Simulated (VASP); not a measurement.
Wanted: the native input for a VASP 6.6.1 run.

- Task: single point
- Functional: PBE
- Potentials or basis: VASP PAW PBE potentials, release 64 (Hf_pv)
- Cutoff: 520 eV
- k mesh: 6 × 6 × 4
- Occupations: gaussian, width 0.1 eV
- Spin: no spin polarisation
- Dipole correction: no
- Further INCAR settings: ALGO = Normal; EDIFF = 1e-07; NBANDS = 28

The structure of Hf lies in POSCAR:

```
Hf
1.0
    4.9879607154      0.0000000000      0.0000000000
   -2.4939803577      4.3197006926      0.0000000000
    0.0000000000      0.0000000000      5.0205427926
Hf
4
Direct
    0.0000000000      0.0000000000      0.2500000000
    0.0000000000      0.0000000000      0.7500000000
    0.3333333333      0.6666666667      0.7500000000
    0.6666666667      0.3333333333      0.2500000000
```

These files were run (other wordings do the same):

INCAR

```
SYSTEM = Hf
PREC = Accurate
ENCUT = 520
EDIFF = 1E-7
ISMEAR = 0
SIGMA = 0.1
LREAL = .FALSE.
LASPH = .TRUE.
NELM = 80
ALGO = Normal
ISIF = 2
LWAVE = .FALSE.
LCHARG = .FALSE.
GGA = PE
NBANDS = 28
```

KPOINTS

```
regular mesh
0
G
  6 6 4
  0 0 0
```

Potentials or basis: VASP PAW PBE potentials, release 64 (Hf_pv).

Launch:

```sh
$ cat potpaw_PBE.64/Hf_pv/POTCAR > POTCAR
$ mpirun -np 1 vasp_std > vasp.out
```

Results of the run:

```json
{
 "Pressure": "-0.4 GPa",
 "Band gap on the k mesh": "zero (bands 20 and 21 overlap by 1.04 eV)"
}
```

Caveat: spin-orbit coupling is left out, which moves the levels of the heavy elements.

It took 42 s on 1 thread of Intel(R) Xeon(R) 6975P-C (Granite Rapids), with other jobs on the host, peak memory 0.26 GiB.
